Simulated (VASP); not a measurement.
# BeZn3Te4 (P1) in VASP: relaxation of cell and atoms with PBE

Aim: the relaxation of cell and atoms of BeZn3Te4 with PBE.

All numbers are computed with VASP 6.6.1; they aren't measurements. Logs are shortened: lines on timing, memory, paths and dates and some standing lists are left out, and cuts for length are marked.

## (1) The cell of the first run

The typed cell holds 8 atoms: a = 5.895 Å, b = 6.131 Å, c = 5.944 Å, α = 88.13°, β = 89.10°, γ = 92.26°.

## (2) Relaxation of cell and atoms, PBE

Contents of INCAR:

```
PREC = Accurate
ENCUT = 600
EDIFF = 1E-7
ISMEAR = 0
SIGMA = 0.1
LREAL = False
LASPH = True
NELM = 120
ALGO = Normal
ISIF = 3
LWAVE = False
LCHARG = False
GGA = PE
IBRION = 2
NSW = 80
EDIFFG = -0.025
GGA_COMPAT = False
NELMIN = 4
```

Contents of KPOINTS:

```
Automatic mesh
0
Gamma
  2 2 2
```

Contents of POSCAR:

```
BeZn3Te4
1.0
    5.8939684715     -0.1187975688      0.0472503060
   -0.1187975688      6.1292709362      0.0991257809
    0.0472503060      0.0991257809      5.9424963114
Be Zn Te
1 3 4
Direct
    0.4938667242      0.5204634756      0.5151867500
    0.0155436702      0.0043420383      0.4706427433
    0.0248692271      0.4745442217      0.0050270599
    0.4820464604      0.0051525265     -0.0000277658
    0.2513468774      0.2380725750      0.2800161962
    0.2497340863      0.7613926347      0.7323850239
    0.7201294708      0.2554982812      0.7500394033
    0.7624634837      0.7405342470      0.2467305891
```

Potentials or basis: VASP PAW PBE potentials, release 64 (Be, Zn, Te).

The run is started by

```sh
$ cat potpaw_PBE.64/Be/POTCAR potpaw_PBE.64/Zn/POTCAR potpaw_PBE.64/Te/POTCAR > POTCAR
$ mpirun -np 1 vasp_std > vasp.out
```

OUTCAR:

```text
PREC = Accurate
   ENCUT = 600
   EDIFF = 1E-7
   ISMEAR = 0
   LREAL = False
   LASPH = True
   NELM = 120
   ISIF = 3
   GGA = PE
   IBRION = 2
   NSW = 80
   EDIFFG = -0.025
   NELMIN = 4

 ion  position               nearest neighbor table
   1  0.494  0.520  0.515-   6 2.48   7 2.54   8 2.55   5 2.65
   2  0.016  0.004  0.471-   5 2.23   6 2.57   8 2.57   7 2.91
   3  0.025  0.475  0.005-   5 2.57   6 2.65   7 2.71   8 2.72
   4  0.482  0.005  1.000-   7 2.48   6 2.59   5 2.63   8 2.77
   5  0.251  0.238  0.280-   2 2.23   3 2.57   4 2.63   1 2.65
   6  0.250  0.761  0.732-   1 2.48   2 2.57   4 2.59   3 2.65
   7  0.720  0.255  0.750-   4 2.48   1 2.54   3 2.71   2 2.91
   8  0.762  0.741  0.247-   1 2.55   2 2.57   3 2.72   4 2.77

  LATTYP: Found a triclinic cell.
 ALAT       =     8.3057527869
 B/A-ratio  =     0.7097917654
 C/A-ratio  =     1.6316424986
 COS(alpha) =     0.0041135339
 COS(beta)  =     0.6411733927
 COS(gamma) =     0.6986103777

  Lattice vectors:

 A1 = (   5.8467181655,  -0.2179233497,  -5.8952460054)
 A2 = (   5.8939684715,  -0.1187975688,   0.0472503060)
 A3 = (   0.0242969568,  -6.3275224980, -11.9841184037)

Analysis of symmetry for initial positions (statically):
=====================================================================
 Subroutine PRICEL returns:
 Original cell was already a primitive cell.

 Routine SETGRP: Setting up the symmetry group for a
 triclinic supercell.

 Subroutine GETGRP returns: Found  1 space group operations
 (whereof  1 operations were pure point group operations)
 out of a pool of  2 trial point group operations.

The static configuration has the point symmetry C_1 .

Analysis of symmetry for dynamics (positions and initial velocities):
=====================================================================
 Subroutine PRICEL returns:
 Original cell was already a primitive cell.

 Routine SETGRP: Setting up the symmetry group for a
 triclinic supercell.

 Subroutine GETGRP returns: Found  1 space group operations
 (whereof  1 operations were pure point group operations)
 out of a pool of  2 trial point group operations.

The dynamic configuration has the point symmetry C_1 .

 Subroutine INISYM returns: Found  1 space group operations
 (whereof  1 operations are pure point group operations),
 and found     1 'primitive' translations

----------------------------------------------------------------------------------------

                                     Primitive cell

  volume of cell :     214.5204

  direct lattice vectors                    reciprocal lattice vectors
     5.893968472 -0.118797569  0.047250306     0.169743005  0.003312681 -0.001404928
    -0.118797569  6.129270936  0.099125781     0.003312681  0.163260217 -0.002749656
     0.047250306  0.099125781  5.942496311    -0.001404928 -0.002749656  0.168336486

  length of vectors
     5.895354934  6.131223450  5.943510825     0.169781140  0.163316970  0.168364803

  position of ions in fractional coordinates (direct lattice)
     0.493866724  0.520463476  0.515186750
     0.015543670  0.004342038  0.470642743
     0.024869227  0.474544222  0.005027060
     0.482046460  0.005152526  0.999972234
     0.251346877  0.238072575  0.280016196
     0.249734086  0.761392635  0.732385024
     0.720129471  0.255498281  0.750039403
     0.762463484  0.740534247  0.246730589

  ion indices of the primitive-cell ions
   primitive index   ion index
                 1           1
                 2           2
                 3           3
                 4           4
                 5           5
                 6           6
                 7           7
                 8           8

----------------------------------------------------------------------------------------

 KPOINTS: Automatic mesh

Automatic generation of k-mesh.
 Grid dimensions read from file:
 generate k-points for:    2    2    2

 Generating k-lattice:

  Cartesian coordinates                     Fractional coordinates (reciprocal lattice)
     0.084871503  0.001656341 -0.000702464     0.500000000  0.000000000 -0.000000000
     0.001656341  0.081630108 -0.001374828    -0.000000000  0.500000000  0.000000000
    -0.000702464 -0.001374828  0.084168243    -0.000000000  0.000000000  0.500000000

  Length of vectors
     0.084890570  0.081658485  0.084182401

  Shift w.r.t. Gamma in fractional coordinates (k-lattice)
     0.000000000  0.000000000  0.000000000

 Subroutine IBZKPT returns following result:
 ===========================================

 Found      8 irreducible k-points:

 Following reciprocal coordinates:
            Coordinates               Weight
  0.000000  0.000000  0.000000      1.000000
  0.500000 -0.000000  0.000000      1.000000
 -0.000000  0.500000  0.000000      1.000000
  0.500000  0.500000  0.000000      1.000000
  0.000000  0.000000  0.500000      1.000000
  0.500000  0.000000  0.500000      1.000000
 -0.000000  0.500000  0.500000      1.000000
  0.500000  0.500000  0.500000      1.000000
   k-points           NKPTS =      8   k-points in BZ     NKDIM =      8   number of bands    NBANDS=     37
   number of dos      NEDOS =    301   number of ions     NIONS =      8
   total plane-waves  NPLWV = 115200
   dimension x,y,z NGX =    48 NGY =   50 NGZ =   48
   dimension x,y,z NGXF=    96 NGYF=  100 NGZF=   96
   ions per type =               1   3   4
   NGX,Y,Z   is equivalent  to a cutoff of  13.54, 13.56, 13.43 a.u.
   NGXF,Y,Z  is equivalent  to a cutoff of  27.07, 27.11, 26.85 a.u.
 SYSTEM =  unknown system
   PREC   = accura    normal or accurate (medium, high low for compatibility)
   ISTART =      0    job   : 0-new  1-cont  2-samecut
   ICHARG =      2    charge: 1-file 2-atom 10-const
   ISPIN  =      1    spin polarized calculation?
   LNONCOLLINEAR =      F non collinear calculations
   LSORBIT =      F    spin-orbit coupling
   LASPH  =      T    aspherical Exc in radial PAW
   ENCUT  =  600.0 eV  44.10 Ry    6.64 a.u.  11.77 12.25 11.87*2*pi/ulx,y,z
   NELM   =    120;   NELMIN=  4; NELMDL= -5     # of ELM steps
   EDIFF  = 0.1E-06   stopping-criterion for ELM
   LREAL  =      F    real-space projection
   EDIFFG = -.3E-01   stopping-criterion for IOM
   NSW    =     80    number of steps for IOM
   IBRION =      2    ionic relax: 0-MD 1-quasi-New 2-CG
   NFREE  =      1    steps in history (QN), initial steepest desc. (CG)
   ISIF   =      3    stress and relaxation
   ISYM   =      2    0-nonsym 1-usesym 2-fastsym
   POTIM  = 0.5000    time-step for ionic-motion
   TEBEG  =    0.0;   TEEND  =   0.0 temperature during run
   PSTRESS=    0.0 pullay stress
   NELECT =      62.0000    total number of electrons
   NUPDOWN=      -1.0000    fix difference up-down
   EMIN   =  10.00;   EMAX   =-10.00  energy-range for DOS
   EFERMI =   0.00;   METHOD = LEGACY
   ISMEAR =     0;   SIGMA  =   0.10  broadening in eV -4-tet -1-fermi 0-gaus
   EFERMI_NEDOS =   21; number of points for ismear=-14 and -15
   IALGO  =     38    algorithm
   IMIX   =      4    mixing-type and parameters
     AMIX     =   0.40;   BMIX     =  1.00
     AMIX_MAG =   1.60;   BMIX_MAG =  1.00
  volume/ion in A,a.u.               =      26.82       180.96
  Fermi-wavevector in a.u.,A,eV,Ry     =   1.082387  2.045415 15.940059  1.171561
  Thomas-Fermi vector in A             =   2.218427
   LORBIT       =      0    0 simple, 1 ext, 2 COOP (PROOUT), +10 PAW based schemes
   GGA     = PE    functional components
   LHFCALC =     F    Hartree Fock is set to
   AEXX    =    0.0000 exact exchange contribution
   IVDW    =     0    specifies the selected vdW correction
   LEPSILON=     F    determine dielectric tensor
   LRPA    =     F    only Hartree local field effects (RPA)
 conjugate gradient relaxation of ions
 non-spin polarized calculation
 Gauss-broadening in eV      SIGMA  =   0.10
  energy-cutoff  :      600.00
  volume of cell :      214.52
 maximum number of plane-waves:      7184
 NGX is ok and might be reduce to    48

--------------------------------------- Ionic step        1  -------------------------------------------

 number of electron      62.0000010 magnetization

 Free energy of the ion-electron system (eV)
  ---------------------------------------------------
  ext. energy  EPLUGINS =         0.00000000
  ---------------------------------------------------
  free energy    TOTEN  =       -21.46995579 eV

  energy without entropy =      -21.46995579  energy(sigma->0) =      -21.46995579

------------------------ aborting loop because EDIFF is reached ----------------------------------------

  FORCE on cell =-STRESS in cart. coord.  units (eV):
  Direction    XX          YY          ZZ          XY          YZ          ZX
  --------------------------------------------------------------------------------------
  -------------------------------------------------------------------------------------
  Total        6.3421359      5.1450337      5.3766406      5.6002825     -4.6732671     -2.8180574
  in kB       47.3671714     38.4264381     40.1562284     41.8265305    -34.9029802    -21.0470743
  external PRESSURE =      41.9832793 kB  Pullay stress =       0.0000000 kB
[... 107 lines left out ...]
  FREE ENERGIE OF THE ION-ELECTRON SYSTEM (eV)
  ---------------------------------------------------
  free  energy   TOTEN  =       -22.4343272236 eV

  energy  without entropy=      -22.4343272236  energy(sigma->0) =      -22.43432722

[... ionic steps 4 to 12 ...]

--------------------------------------- Ionic step       13  -------------------------------------------

 number of electron      61.9999994 magnetization

------------------------ aborting loop because EDIFF is reached ----------------------------------------

  FORCE on cell =-STRESS in cart. coord.  units (eV):
  Direction    XX          YY          ZZ          XY          YZ          ZX
  --------------------------------------------------------------------------------------
  -------------------------------------------------------------------------------------
  Total       -0.0805734      0.1049496      0.0254103      0.0924727     -0.0818147     -0.0753762
  in kB       -0.5779639      0.7528180      0.1822718      0.6633198     -0.5868684     -0.5406840
  external PRESSURE =       0.1190420 kB  Pullay stress =       0.0000000 kB
[... 69 lines left out ...]
  energy  without entropy=      -22.7123889097  energy(sigma->0) =      -22.71238891

--------------------------------------- Ionic step       15  -------------------------------------------

 number of electron      61.9999990 magnetization

 Free energy of the ion-electron system (eV)
  ---------------------------------------------------
  ext. energy  EPLUGINS =         0.00000000
  ---------------------------------------------------
  free energy    TOTEN  =       -22.71244141 eV

  energy without entropy =      -22.71244141  energy(sigma->0) =      -22.71244141

 E-fermi :   3.6919     XC(G=0):  -8.7967

 val. band max:        3.2481138121   @ k =   0.0000   0.0000   0.0000
 cond. band min:       4.7958376554   @ k =   0.0000   0.0000   0.0000
 fundamental gap:      1.5477238433
 Fermi energy:         3.6918659790

 k-point     1 :       0.0000    0.0000    0.0000
  band No.  band energies     occupation
      1      -8.3964      2.00000
      2      -7.1688      2.00000
      3      -7.1650      2.00000
      4      -7.1615      2.00000
      5      -3.5273      2.00000
      6      -3.5267      2.00000
[... 344 lines left out ...]
  FREE ENERGIE OF THE ION-ELECTRON SYSTEM (eV)
  ---------------------------------------------------
  free  energy   TOTEN  =       -22.7124414104 eV

  energy  without entropy=      -22.7124414104  energy(sigma->0) =      -22.71244141

 reached required accuracy - stopping structural energy minimisation
```

It took 24 min on 1 thread of Oxide Virtual Turin-like, shared host; peak memory 0.35 GiB.

What came out:

* Free energy: -22.7124 eV
* Relaxed volume: 27.93 Å³/atom
* Relaxed cell: a = 6.074 Å, b = 6.064 Å, c = 6.068 Å, α = 90.03°, β = 90.15°, γ = 89.98°
* Space group after relaxing (to 0.1 Å): P-43m (No. 215)
* Energy gained by relaxing: 155.3 meV/atom
* Ionic steps: 15
* Pressure after relaxing: 0.0 GPa
* Largest force after relaxing: 0.022 eV/Å
* Band gap on the k mesh: 1.55 eV

Forces on the atoms (eV/Å):
```
Be   0.014  0.003 -0.005
Zn   0.010  0.004 -0.002
Zn  -0.010  0.002 -0.011
Zn   0.012 -0.003 -0.012
Te   0.000  0.012  0.011
Te  -0.007 -0.014  0.015
Te  -0.001 -0.006 -0.007
Te  -0.016  0.002  0.011
```

The path:
| step | energy change (eV) | largest force (eV/Å) | pressure (GPa) | volume (Å³) |
| --- | --- | --- | --- | --- |
| 1 | 0.0000 | 4.7826 | 4.20 | 214.52 |
| 2 | -0.8763 | 0.6808 | -1.86 | 236.59 |
| 3 | -0.9644 | 0.7881 | -0.74 | 228.85 |
| 4 | -1.1080 | 0.5308 | -0.37 | 225.70 |
| 5 | -1.1865 | 0.2594 | 0.41 | 221.14 |
| 6 | -1.2057 | 0.1903 | -0.03 | 223.21 |
| 7 | -1.2074 | 0.2156 | -0.20 | 224.06 |
| 8 | -1.2166 | 0.1601 | -0.02 | 223.30 |
| 9 | -1.2231 | 0.1772 | 0.30 | 221.92 |
| 10 | -1.2299 | 0.1382 | 0.08 | 222.96 |
| 11 | -1.2335 | 0.1103 | -0.27 | 224.74 |
| 12 | -1.2393 | 0.0872 | -0.11 | 223.98 |
| 13 | -1.2410 | 0.0856 | 0.01 | 223.36 |
| 14 | -1.2424 | 0.0285 | -0.01 | 223.44 |
| 15 | -1.2425 | 0.0216 | -0.02 | 223.45 |

Final structure:
```
Be Zn Te
1.0
     6.07358   -0.00138   -0.00771
     0.00314    6.06358   -0.00314
    -0.00781   -0.00020    6.06757
Be Zn Te
1 3 4
Cartesian
  3.0321 3.0295 3.0279
  6.0571 0.0000 3.0271
  0.0073 3.0347 6.0644
  3.0366 0.0000 0.0000
  1.5883 1.5822 1.5893
  1.5905 4.4797 4.4666
  4.4761 1.5915 4.4769
  4.4846 4.4669 1.5779
```

Caveat: the k points lie up to 0.52 Å⁻¹ apart in the final cell; spin-orbit coupling is left out, which moves the levels of the heavy elements.
